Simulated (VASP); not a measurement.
AgBr:

```
Ag Br
1.0
     0.00000    2.87015    2.87015
     2.87015    0.00000    2.87015
     2.87015    2.87015    0.00000
Ag Br
1 1
Cartesian
  0.0000 0.0000 0.0000
  2.8702 2.8702 2.8702
```

- Program: VASP 6.6.1
- Task: relaxation of cell and atoms
- Functional: b88 exchange, pbe correlation
- Potentials or basis: VASP PAW PBE potentials, release 64 (Ag, Br)
- Cutoff: 500 eV
- k mesh: 8 × 8 × 8
- Occupations: fermi-dirac, width 0.05 eV
- Spin: no spin polarisation

At the start: pressure 2.1 GPa; volume 23.64 Å³/atom.

Problem. Where does the relaxation end?

Solution. Over 3 steps the energy falls by 7.1 meV/atom and the volume is 24.79 Å³/atom (+4.8 %); space group Fm-3m (No. 225, to 0.1 Å) before and after.

Step by step:
| step | energy change (eV) | largest force (eV/Å) | pressure (GPa) | volume (Å³) |
| --- | --- | --- | --- | --- |
| 1 | 0.0000 | 0.0000 | 2.08 | 47.29 |
| 2 | -0.0141 | 0.0000 | 0.12 | 49.42 |
| 3 | -0.0141 | 0.0000 | 0.00 | 49.58 |

Final structure:
```
Ag Br
1.0
     0.00000    2.91574    2.91574
     2.91574    0.00000    2.91574
     2.91574    2.91574    0.00000
Ag Br
1 1
Direct
  0.00000 0.00000 0.00000
  0.50000 0.50000 0.50000
```

Caveat: the PAW data sets were made with another functional, which shifts forces and pressure a little.

The VASP run behind this (2 atoms in its input) took 35 s (wall time) on one MPI rank of AMD EPYC 7R43 (Zen 3). The command was `mpirun -np 1 vasp_std > vasp.out`. The host was shared, so the time is rough.
